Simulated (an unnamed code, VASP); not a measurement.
# One calculation of Si3C2, two programs

File INCAR:

```
PREC = Accurate ; ENCUT = 520
EDIFF = 1E-6 ; ISMEAR = 0
SIGMA = 0.1 ; LREAL = F
LASPH = T ; NELM = 60
ALGO = Normal ; ISIF = 2
LWAVE = F ; LCHARG = F
GGA = PE ; NBANDS = 18
```

File KPOINTS:

```
Automatic mesh
0
Gamma
  6 6 6
```

File POSCAR:

```
Si3C2
1.0
    1.3604362900      0.7854482600     11.1079158000
   -1.3604362900      0.7854482600     11.1079158000
    0.0000000000     -1.5708965200     11.1079158000
Si C
3 2
Direct
    0.3000000000      0.3000000000      0.3000000000
    0.5000000000      0.5000000000      0.5000000000
    0.7000000000      0.7000000000      0.7000000000
    0.9000000000      0.9000000000      0.9000000000
    0.1000000000      0.1000000000      0.1000000000
```

Input for the unnamed code:

```yaml
crystal:
  lattice:
    - [1.36043629, 0.78544826, 11.1079158]
    - [-1.36043629, 0.78544826, 11.1079158]
    - [0.0, -1.57089652, 11.1079158]
  atoms:
    - { symbol: Si, position: [0.3, 0.3, 0.3] }
    - { symbol: Si, position: [0.5, 0.5, 0.5] }
    - { symbol: Si, position: [0.7, 0.7, 0.7] }
    - { symbol: C, position: [0.9, 0.9, 0.9] }
    - { symbol: C, position: [0.1, 0.1, 0.1] }
basis:
  ecutwfc: 420
kpoints:
  mp_grid: { grid: [6, 6, 6] }
hamiltonian:
  xc: pbe
scf:
  occupations: { method: gaussian, width: 0.1 }
  lower_state_search: "off"
output:
  forces: true
  stress: true
  eigenvalues: true
```

Alike in both runs: task single point; functional PBE; k mesh 6 × 6 × 6; occupations gaussian, width 0.1 eV; no spin polarisation.

|  | VASP | unnamed code |
| --- | --- | --- |
| version | VASP 6.6.1 | unnamed code |
| potentials or method | VASP PAW PBE potentials, release 64 (Si, C) | scalar-relativistic, plane waves, PAW |
| plane-wave cutoff (eV) | 520 | 420 |
| valence electrons in the cell | 20 | 20 |

```tsv
	VASP	unnamed code	unnamed code less VASP
gap on the k mesh at the Fermi level (eV)	none	none	-
pressure (GPa)	-15.3	-15.3	0.00
traceless stress, the component that is largest in VASP (GPa)	-10.22	-10.23	-0.018
rms of the force components (eV/Å)	0.619	0.621	+0.0016
```

Atom by atom the forces differ by 0.002 eV/Å (rms over components). A gap of «none» marks a metal or a gap that the smearing closes.

The k mesh is coarse, so the values compare programs but aren't converged.

Run times:

- unnamed code: 3 s of wall time on 1 thread of an Intel Xeon at 2.7 GHz, started by `dft run input.yaml --threads 1 --pin off --max-ram 2560MiB --backend cpu --events-out ev --progress --plain --runs-dir out`.

Each time is that of a single run on a host shared with other jobs, which can slow it. A run may also have computed things that aren't shown. The unnamed code was a development build. These times show the scale of the cost.
